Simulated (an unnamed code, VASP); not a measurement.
**One calculation of C, two programs**

```
CELL_PARAMETERS angstrom
3.61535 0.00000 0.00000
-1.80768 3.13099 0.00000
0.00000 0.00000 1.28391
ATOMIC_POSITIONS crystal
C 0.00000 0.00000 0.00000
```

Alike in both runs: functional PBE; k mesh 9 × 9 × 20; occupations gaussian, width 0.02 eV; no spin polarisation.

The unnamed code relaxed the structure, and its values are those at the end. VASP's run is a single point on that final structure, the one shown.

|  | VASP | unnamed code |
| --- | --- | --- |
| version | VASP 6.6.1 | unnamed code |
| potentials or method | VASP PAW PBE potentials, release 64 (C) | scalar-relativistic, plane waves, PAW |
| plane-wave cutoff (eV) | 520 | 420 |
| valence electrons in the cell | 4 | 4 |

VASP gave:

| Item | Value |
| --- | --- |
| gap on the k mesh at the Fermi level (eV) | none |
| pressure (GPa) | -0.2 |

Question: What did the unnamed code give for the same quantities?

Answer: gap on the k mesh at the Fermi level (eV): none; pressure (GPa): 0.0.

A gap of «none» marks a metal or a gap that the smearing closes. With one functional, cell and mesh, what is left measures potentials, basis and numerics.
